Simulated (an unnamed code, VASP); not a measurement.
# ZnO: VASP beside the unnamed code

The input INCAR:

```
PREC = Accurate
ENCUT = 520
EDIFF = 1E-7
ISMEAR = -1
SIGMA = 0.02
LREAL = False
LASPH = True
NELM = 60
ALGO = Normal
ISIF = 2
LWAVE = False
LCHARG = False
LDIPOL = True
IDIPOL = 3
DIPOL = 0.5 0.5 0.500
GGA = PE
NBANDS = 26
```

KPOINTS

```
regular mesh
0
Gamma
  9 6 1
```

POSCAR

```
ZnO
1.0
    3.2791047000      0.0000000000      0.0000000000
    0.0000000000      5.2939910131      0.0000000000
    0.0000000000      0.0000000000      9.8717000000
Zn O
2 2
Direct
    0.7500000000      0.0813865661      0.5164698180
    0.2500000000      0.5813875750      0.4835299652
    0.7500000000      0.4186134862      0.4558497174
    0.2500000000      0.9186123728      0.5441502826
```

Input for the unnamed code:

```yaml
crystal:
  lattice:
    - [3.2791047, 0.0, 0.0]
    - [0.0, 5.2939910131, 0.0]
    - [0.0, 0.0, 9.8717]
  atoms:
    - { symbol: Zn, position: [0.75, 0.0813865661, 0.516469818] }
    - { symbol: O, position: [0.75, 0.4186134862, 0.4558497174] }
    - { symbol: Zn, position: [0.25, 0.581387575, 0.4835299652] }
    - { symbol: O, position: [0.25, 0.9186123728, 0.5441502826] }
kpoints:
  mp_grid: { grid: [9, 6, 1] }
scf:
  occupations: { method: fermi_dirac, width: 0.02 }
hamiltonian:
  xc: pbe
  pseudopotentials: { kind: paw }
output:
  forces: true
  stress: true
  eigenvalues: true
efield:
  axis: 3
  amplitude: 0
  dipole_correction: true
```

Alike in both runs: task single point; functional PBE; k mesh 9 × 6 × 1; occupations fermi-dirac, width 0.02 eV; no spin polarisation.

```csv
,VASP,unnamed code
version,VASP 6.6.1,unnamed code
potentials or method,"VASP PAW PBE potentials, release 64 (Zn, O)","PAW with the unnamed code's default frozen-core files, scalar-relativistic"
plane-wave cutoff (eV),520,420
valence electrons in the cell,36,36
```

|  | VASP | unnamed code | unnamed code less VASP |
| --- | --- | --- | --- |
| gap on the k mesh at the Fermi level (eV) | 1.78 | 1.77 | -0.003 |
| rms of the force components (eV/Å) | 0.023 | 0.001 | -0.0219 |

The functional is the same, so the differences come from potentials, cutoffs and numerics. The unnamed code's warnings: vacuum density over bound.

Cost of the runs:

- unnamed code: 6.7 s of wall time on 1 thread of an Intel Xeon Platinum 8488C (Sapphire Rapids), started by `dft run input.yaml --threads 1 --pin off --max-ram 3584MiB --backend cpu --events-out ev --progress --plain --runs-dir out`.

Each time is that of a single run on a host shared with other jobs, which can slow it. A time includes anything else that the run computed. The unnamed code was a development build. These times show the scale of the cost.
